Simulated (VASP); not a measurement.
# LaHfSb3: single point with PBE

Crystal: LaHfSb3.

```xyz
5
Lattice="5.8585 0.0000 0.0000 0.0000 5.8585 0.0000 0.0000 0.0000 5.8585" Properties=species:S:1:pos:R:3 pbc="T T T"
La    2.9293    2.9293    2.9293
Hf    0.0000    0.0000    0.0000
Sb    0.0000    2.9293    2.9293
Sb    2.9293    0.0000    2.9293
Sb    2.9293    2.9293    0.0000
```

```
Program                 : VASP 6.6.1
Task                    : single point
Functional              : PBE
Potentials or basis     : VASP PAW PBE potentials, release 64 (La, Hf_pv, Sb)
Cutoff                  : 400 eV
k mesh                  : 6 × 6 × 6
Occupations             : gaussian, width 0.1 eV
Spin                    : no spin polarisation
Dipole correction       : no
k mesh for the DOS      : 9 × 9 × 9
Occupations for the DOS : tetrahedron
Further INCAR settings  : ALGO = Normal; EDIFF = 1e-06; NBANDS = 26
```

```json
{
 "Valence electrons inside the program's atomic spheres": "La 8.84; Hf 7.53; Sb 2.41"
}
```

Levels at points of the mesh, in eV from the Fermi level:
```
           k point  band 15  band 16  band 17  band 18  band 19  band 20  band 21  band 22
(0.00, 0.00, 0.00)    -0.20    -0.20    -0.20     0.04     0.04     0.04     0.08     0.08
```

It took 3.8 min on 1 thread of Intel Xeon 8481C (shared host), peak memory 0.33 GiB.

Caveat: spin-orbit coupling is left out, which moves the levels of the heavy elements.
